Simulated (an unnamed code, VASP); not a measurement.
## One calculation of SiO2, two programs

Contents of INCAR:

```
SYSTEM = SiO2
  PREC = Accurate
  ENCUT = 520
  EDIFF = 1E-6
  ISMEAR = 0
  SIGMA = 0.05
  LREAL = .FALSE.
  LASPH = .TRUE.
  NELM = 100
  ALGO = Normal
  ISIF = 2
  LWAVE = .FALSE.
  LCHARG = .TRUE.
  LELF = .TRUE.
  LVHAR = .TRUE.
  NBANDS = 25
```

Contents of KPOINTS:

```
Automatic mesh
0
G
  6 6 8
  0 0 0
```

The input POSCAR:

```
SiO2
1.0
    4.1302000000      0.0000000000      0.0000000000
    0.0000000000      4.1302000000      0.0000000000
    0.0000000000      0.0000000000      2.6613102772
Si O
2 4
Direct
    0.5000000000      0.5000000000      0.5000000000
    0.0000000000      0.0000000000      0.0000000000
    0.6944252994      0.6944252994      0.0000000000
    0.1944252994      0.8055747006      0.5000000000
    0.3055747006      0.3055747006      0.0000000000
    0.8055747006      0.1944252994      0.5000000000
```

Input for the unnamed code:

```yaml
crystal:
  lattice:
    - [4.1302, 0.0, 0.0]
    - [0.0, 4.1302, 0.0]
    - [0.0, 0.0, 2.6613102772]
  atoms:
    - { symbol: Si, position: [0.5, 0.5, 0.5] }
    - { symbol: Si, position: [0.0, 0.0, 0.0] }
    - { symbol: O, position: [0.6944252994, 0.6944252994, 0.0] }
    - { symbol: O, position: [0.1944252994, 0.8055747006, 0.5] }
    - { symbol: O, position: [0.3055747006, 0.3055747006, 0.0] }
    - { symbol: O, position: [0.8055747006, 0.1944252994, 0.5] }
basis:
  ecutwfc: 520.0
kpoints:
  mp_grid: { grid: [6, 6, 8] }
hamiltonian:
  xc: lda
  pseudopotentials: { kind: paw, paw: { folder: soft_1 } }
scf:
  occupations: { method: gaussian, width: 0.05 }
output:
  forces: true
  stress: true
  eigenvalues: true
```

Alike in both runs: task single point; functional LDA; k mesh 6 × 6 × 8; occupations gaussian, width 0.05 eV; no spin polarisation.

```csv
,VASP,unnamed code
version,VASP 6.6.1,unnamed code
potentials or method,"VASP PAW LDA potentials, release 64 (Si, O), cutoff 520 eV","scalar-relativistic, plane waves, PAW"
valence electrons in the cell,32,32
```

```csv
,VASP,unnamed code,unnamed code less VASP
gap on the k mesh at the Fermi level (eV),6.02,6.01,-0.002
least direct gap on the mesh (eV),6.02,6.01,-0.002
pressure (GPa),5.0,3.9,-1.11
"traceless stress, the component that is largest in VASP (GPa)",-0.78,-1.43,-0.647
rms of the force components (eV/Å),0.067,0.052,-0.0149
```

LDA's correlation is that of Perdew and Zunger in VASP and of Perdew and Wang (1992) in the unnamed code. Atom by atom the forces differ by 0.015 eV/Å (rms over components).

Run times:

- unnamed code: 3.6 s of wall time on 2 threads of an Arm Neoverse N1, started by `dft run input.yaml --threads 2 --pin off --max-ram 4096MiB --backend cpu --events-out ev --progress --plain --runs-dir out`.

Each run was timed once on a shared host, so it is rough. A time includes anything else that the run computed. The unnamed code was a development build. These times show the scale of the cost.
